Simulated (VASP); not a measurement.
# AlNi (Cmmm) in VASP: notebook, part 2 of 2

VASP 6.6.1.

## Step 4: Single point, PBEsol (strain +0.1312 x Voigt [0, 1, 0, 0, 0, 0])

File INCAR:

```
SYSTEM = AlNi
ALGO = Fast
EDIFF = 1E-6
ENCUT = 520
GGA = PS
ISIF = 2
ISMEAR = 0
LASPH = .True.
LCHARG = .True.
LELF = .True.
LREAL = .False.
LVHAR = .True.
LWAVE = .False.
NBANDS = 14
NELM = 100
PREC = Accurate
SIGMA = 0.15
```

File KPOINTS:

```
k-points
0
Gamma
  20 20 20
  0 0 0
```

File POSCAR:

```
AlNi
1.0
    2.0213280872     -2.2865508806      0.0000000000
    2.0213280872      2.2865508806      0.0000000000
    0.0000000000      0.0000000000      2.8694088111
Al Ni
1 1
Direct
    0.0000000000      0.0000000000      0.0000000000
    0.5000000000      0.5000000000      0.5000000000
```

Run with:

```console
> cat potpaw_PBE.64/Al/POTCAR potpaw_PBE.64/Ni/POTCAR > POTCAR
> mpirun -np 1 vasp_std > vasp.out
```

Wall time 2 min (1 thread of Intel Xeon 6975P-C (Granite Rapids), shared host); peak memory 0.54 GiB.

The run converged. Its results:

```
Free energy            : -11.3052 eV
Pressure               : -14.2 GPa
Band gap on the k mesh : zero (an odd number of electrons rules out a gap without spin polarisation)
```

Stress tensor (GPa, compression positive):
```
 -5.35   0.00   0.00
  0.00 -25.35   0.00
  0.00   0.00 -11.90
```

Levels at points of the mesh, in eV from the Fermi level:
```
           k point  band 4  band 5  band 6  band 7  band 8  band 9  band 10  band 11
(0.00, 0.00, 0.00)   -1.51   -1.46   -1.19    4.13    5.05    6.41     7.72     7.94
(0.50, 0.00, 0.00)   -2.04   -1.82   -1.24   -0.72    7.04    8.65     9.73    10.72
(0.50, 0.50, 0.00)   -2.00   -1.76   -1.59   -1.01    0.58    2.33    11.83    14.59
(0.00, 0.00, 0.50)   -2.29   -1.85   -1.40   -0.36    8.36    8.73     9.64     9.86
(0.50, 0.00, 0.50)   -2.29   -1.93   -1.86   -0.89    1.50    2.21    10.00    12.61
(0.50, 0.50, 0.50)   -0.97   -0.83    1.27    1.43    2.85    3.34     3.68     3.84
```

Caveat: the cell differs from its parent crystal (strain +0.1312 x Voigt [0, 1, 0, 0, 0, 0]); the stress differs along the axes, from -25 to -5 GPa; the PAW data sets were made with another functional, which shifts forces and pressure a little. Spin polarisation is off, so any magnetic state and its effect on volume and gap are missing.

## Step 5: Single point, PBEsol (strain +0.1500 x Voigt [0, 1, 0, 0, 0, 0])

File INCAR:

```
PREC = Accurate ; ENCUT = 520
EDIFF = 1E-6 ; ISMEAR = 0
SIGMA = 0.15 ; LREAL = F
LASPH = T ; NELM = 80
ALGO = Fast ; ISIF = 2
LWAVE = F ; LCHARG = T
GGA = PS ; LELF = T
LVHAR = T ; NBANDS = 14
```

File KPOINTS:

```
regular mesh
0
Gamma
  20 20 20
```

File POSCAR:

```
AlNi
1.0
    2.0213280872     -2.3245522567      0.0000000000
    2.0213280872      2.3245522567      0.0000000000
    0.0000000000      0.0000000000      2.8694088111
Al Ni
1 1
Direct
    0.0000000000      0.0000000000      0.0000000000
    0.5000000000      0.5000000000      0.5000000000
```

Potentials or basis: VASP PAW PBE potentials, release 64 (Al, Ni).

Run with:

```console
> cat potpaw_PBE.64/Al/POTCAR potpaw_PBE.64/Ni/POTCAR > POTCAR
> mpirun -np 1 vasp_std > vasp.out
```

OUTCAR:

```text
PREC = Accurate
   ENCUT = 520
   EDIFF = 1E-6
   ISMEAR = 0
   LREAL = F
   LASPH = T
   NELM = 80
   ISIF = 2
   GGA = PS

 ion  position               nearest neighbor table
   1  0.000  0.000  0.000-   2 2.48   2 2.48   2 2.48   2 2.48   2 2.73   2 2.73   2 2.73   2 2.73

   2  0.500  0.500  0.500-   1 2.48   1 2.48   1 2.48   1 2.48   1 2.73   1 2.73   1 2.73   1 2.73

  LATTYP: Found a base centered orthorhombic cell.
 ALAT       =     4.0426561744
 B/A-ratio  =     1.1500123465
 C/A-ratio  =     0.7097830454

  Lattice vectors:

 A1 = (   2.0213280872,  -2.3245522567,   0.0000000000)
 A2 = (   2.0213280872,   2.3245522567,   0.0000000000)
 A3 = (   0.0000000000,   0.0000000000,   2.8694088111)

Analysis of symmetry for initial positions (statically):
=====================================================================
 Subroutine PRICEL returns:
 Original cell was already a primitive cell.

 Routine SETGRP: Setting up the symmetry group for a
 base centered orthorhombic supercell.

 Subroutine GETGRP returns: Found  8 space group operations
 (whereof  8 operations were pure point group operations)
 out of a pool of  8 trial point group operations.

The static configuration has the point symmetry D_2h.

Analysis of symmetry for dynamics (positions and initial velocities):
=====================================================================
 Subroutine PRICEL returns:
 Original cell was already a primitive cell.

 Routine SETGRP: Setting up the symmetry group for a
 base centered orthorhombic supercell.

 Subroutine GETGRP returns: Found  8 space group operations
 (whereof  8 operations were pure point group operations)
 out of a pool of  8 trial point group operations.

The dynamic configuration has the point symmetry D_2h.

 Subroutine INISYM returns: Found  8 space group operations
 (whereof  8 operations are pure point group operations),
 and found     1 'primitive' translations

----------------------------------------------------------------------------------------

                                     Primitive cell
[... 122 lines left out ...]
 non-spin polarized calculation
 RMM-DIIS sequential band-by-band and
 Gauss-broadening in eV      SIGMA  =   0.15
  energy-cutoff  :      520.00
  volume of cell :       26.96
 maximum number of plane-waves:       750
   NGX = 11   NGY = 11   NGZ = 11

 number of electron      13.0000012 magnetization

 Free energy of the ion-electron system (eV)
  ---------------------------------------------------
  ext. energy  EPLUGINS =         0.00000000
  ---------------------------------------------------
  free energy    TOTEN  =       -11.23381260 eV

  energy without entropy =      -11.22338190  energy(sigma->0) =      -11.22859725

 E-fermi :   8.3799     XC(G=0): -11.5872

 val. band max:        8.3789007529   @ k =  -0.4000   0.2500   0.2000
 cond. band min:       8.3868083304   @ k =  -0.4500   0.4000   0.4500
 fundamental gap:      0.0079075775
 Fermi energy:         8.3799010572

 k-point     1 :       0.0000    0.0000    0.0000
  band No.  band energies     occupation
      1      -1.8862      2.00000
      2       5.6288      2.00000
      3       5.6975      2.00000
      4       6.8689      2.00000
      5       6.9373      2.00000
      6       7.2386      2.00000
      7      12.3405      0.00000
      8      13.3900      0.00000
      9      14.9161      0.00000
     10      16.0524      0.00000
     11      16.2620      0.00000
     12      20.4095      0.00000
     13      25.1053      0.00000
     14      25.6004      0.00000
[... 377 lines left out ...]
      1       0.0262      2.00000
      2       4.2634      2.00000
      3       5.9071      2.00000
      4       6.4463      2.00000
      5       6.6917      2.00000
      6       7.1639      2.00000
      7       7.9386      1.99997
      8      15.2469      0.00000
      9      15.8364      0.00000
     10      17.1127      0.00000
     11      18.1798      0.00000
     12      20.3890      0.00000
     13      22.0181      0.00000
     14      25.0873      0.00000

 [... further k-points ...]

------------------------ aborting loop because EDIFF is reached ----------------------------------------

  FORCE on cell =-STRESS in cart. coord.  units (eV):
  Direction    XX          YY          ZZ          XY          YZ          ZX
  --------------------------------------------------------------------------------------
  -------------------------------------------------------------------------------------
  Total       -0.9955464     -4.5207598     -2.1479838      0.0000000      0.0000000      0.0000000
  in kB      -59.1525573   -268.6107989   -127.6271371      0.0000000      0.0000000      0.0000000
  external PRESSURE =    -151.7968311 kB  Pullay stress =       0.0000000 kB

 VOLUME and BASIS-vectors are now :
 -----------------------------------------------------------------------------
  energy-cutoff  :      520.00
  volume of cell :       26.96
      direct lattice vectors                 reciprocal lattice vectors
     2.021328087 -2.324552257  0.000000000     0.247362120 -0.215095186  0.000000000
     2.021328087  2.324552257  0.000000000     0.247362120  0.215095186  0.000000000
     0.000000000  0.000000000  2.869408811     0.000000000  0.000000000  0.348503844

 POSITION                                       TOTAL-FORCE (eV/Angst)
 -----------------------------------------------------------------------------------
      0.00000      0.00000      0.00000         0.000000      0.000000      0.000000
      2.02133      0.00000      1.43470        -0.000000      0.000000      0.000000
 -----------------------------------------------------------------------------------
    total drift:                                0.000000     -0.000000     -0.000000

  FREE ENERGIE OF THE ION-ELECTRON SYSTEM (eV)
  ---------------------------------------------------
  free  energy   TOTEN  =       -11.2338125988 eV

  energy  without entropy=      -11.2233818969  energy(sigma->0) =      -11.22859725
```

OSZICAR:

```text
N       E                     dE             d eps       ncg     rms          rms(c)
DAV:   1     0.388719082420E+02    0.38872E+02   -0.53144E+03 34378   0.937E+02
DAV:   2    -0.109948446200E+02   -0.49867E+02   -0.45101E+02 36432   0.174E+02
DAV:   3    -0.126999822178E+02   -0.17051E+01   -0.16869E+01 43520   0.361E+01
DAV:   4    -0.127232558395E+02   -0.23274E-01   -0.23266E-01 40422   0.383E+00
DAV:   5    -0.127239633476E+02   -0.70751E-03   -0.70749E-03 44292   0.728E-01    0.121E+01
RMM:   6    -0.156118018061E+02   -0.28878E+01   -0.17822E+01 41435   0.524E+01    0.192E+01
RMM:   7    -0.112733342799E+02    0.43385E+01   -0.51093E+00 37747   0.273E+01    0.124E+00
RMM:   8    -0.112463444371E+02    0.26990E-01   -0.15143E-01 35811   0.381E+00    0.841E-01
RMM:   9    -0.112378907908E+02    0.84536E-02   -0.39053E-02 37687   0.108E+00    0.565E-01
RMM:  10    -0.112337981820E+02    0.40926E-02   -0.70553E-03 41025   0.104E+00    0.980E-02
RMM:  11    -0.112341044224E+02   -0.30624E-03   -0.87266E-04 45786   0.363E-01    0.169E-01
RMM:  12    -0.112338020173E+02    0.30241E-03   -0.48781E-04 43464   0.251E-01    0.226E-02
RMM:  13    -0.112338114241E+02   -0.94068E-05   -0.92231E-05 46272   0.667E-02    0.176E-02
RMM:  14    -0.112338121069E+02   -0.68283E-06   -0.19026E-05 49431   0.317E-02    0.138E-02
RMM:  15    -0.112338125988E+02   -0.49184E-06   -0.27128E-06 33387   0.124E-02
   1 F= -.11233813E+02 E0= -.11228597E+02  d E =-.104307E-01
```

stdout:

```text
POSCAR found type information on POSCAR AlNi
 POSCAR found :  2 types and       2 ions
 scaLAPACK will be used
 -----------------------------------------------------------------------------
|                                                                             |
|                                                                             |
|     You enforced a specific xc type in the INCAR file but a different       |
|     I HOPE YOU KNOW WHAT YOU ARE DOING!                                     |
|                                                                             |
 -----------------------------------------------------------------------------

 LDA part: xc-table for (Slater+PW92), standard interpolation
 POSCAR, INCAR and KPOINTS ok, starting setup
 FFT: planning ... GRIDC
 FFT: planning ... GRID_SOFT
 FFT: planning ... GRID
 WAVECAR not read
 entering main loop
WARNING in EDDRMM: call to ZHEGV failed, returncode =   6  3     14
WARNING in EDDRMM: call to ZHEGV failed, returncode =   8  4     14
```

Wall time 2 min (1 thread of Intel Xeon 6975P-C (Granite Rapids), shared host); peak memory 0.55 GiB.

Results:

| Item | Value |
| --- | --- |
| Free energy | -11.2338 eV |
| Pressure | -15.2 GPa |
| Band gap on the k mesh | zero (an odd number of electrons rules out a gap without spin polarisation) |

Stress tensor (GPa, compression positive):
```
 -5.92   0.00   0.00
  0.00 -26.86   0.00
  0.00   0.00 -12.76
```

Levels at points of the mesh, in eV from the Fermi level:
| k point | band 3 | band 4 | band 5 | band 6 | band 7 | band 8 | band 9 | band 10 | band 11 | band 12 |
| --- | --- | --- | --- | --- | --- | --- | --- | --- | --- | --- |
| (0.00, 0.00, 0.00) | -2.68 | -1.51 | -1.44 | -1.14 | 3.96 | 5.01 | 6.54 | 7.67 | 7.88 | 12.03 |
| (0.50, 0.00, 0.00) | -2.45 | -2.01 | -1.77 | -1.20 | -0.72 | 6.78 | 8.30 | 9.78 | 10.82 | 10.91 |
| (0.50, 0.50, 0.00) | -3.01 | -1.88 | -1.71 | -1.53 | -1.01 | 0.46 | 2.35 | 11.73 | 14.54 | 14.76 |
| (0.00, 0.00, 0.50) | -2.31 | -2.22 | -1.80 | -1.39 | -0.33 | 8.39 | 8.57 | 9.61 | 9.72 | 9.79 |
| (0.50, 0.00, 0.50) | -2.53 | -2.20 | -1.90 | -1.82 | -0.87 | 1.51 | 2.17 | 9.66 | 12.21 | 13.02 |
| (0.50, 0.50, 0.50) | -3.44 | -0.96 | -0.81 | 1.11 | 1.40 | 2.96 | 3.16 | 3.59 | 3.94 | 5.03 |

Caveat: the cell differs from its parent crystal (strain +0.1500 x Voigt [0, 1, 0, 0, 0, 0]); the stress differs along the axes, from -27 to -6 GPa; the PAW data sets were made with another functional, which shifts forces and pressure a little. Spin polarisation is off, so any magnetic state and its effect on volume and gap are missing.

## Step 6: Overview

```csv
cell,further INCAR settings,gap on the mesh (eV),pressure (GPa)
"a = 2.968, b = 2.968, c = 2.869 Å, angles 90.0, 90.0, 94.1°, 2 atoms",ALGO = Fast; EDIFF = 1e-06; NBANDS = 14,none,-10.0
"a = 3.024, b = 3.024, c = 2.869 Å, angles 90.0, 90.0, 96.1°, 2 atoms",ALGO = Fast; EDIFF = 1e-07; NBANDS = 14,none,-12.9
"a = 3.052, b = 3.052, c = 2.869 Å, angles 90.0, 90.0, 97.0°, 2 atoms",ALGO = Fast; EDIFF = 1e-06; NBANDS = 14,none,-14.2
"a = 3.080, b = 3.080, c = 2.869 Å, angles 90.0, 90.0, 98.0°, 2 atoms",ALGO = Fast; EDIFF = 1e-06; NBANDS = 14,none,-15.2
```

Alike in all rows: task single point; level PBEsol; potentials or basis VASP PAW PBE potentials, release 64 (Al, Ni); no spin polarisation; k mesh 20 × 20 × 20; cutoff (eV) 520; smearing gaussian 0.15 eV.

Caveats: the PAW data sets were made with another functional, which shifts forces and pressure a little; the stress differs along the axes, from -18 to -4 GPa (at least some runs); the stress differs along the axes, from -23 to -5 GPa (at least some runs); the stress differs along the axes, from -25 to -5 GPa (at least some runs); the stress differs along the axes, from -27 to -6 GPa (at least some runs).

Total energies depend on the potentials used, so only differences within one code and one set of settings carry meaning.
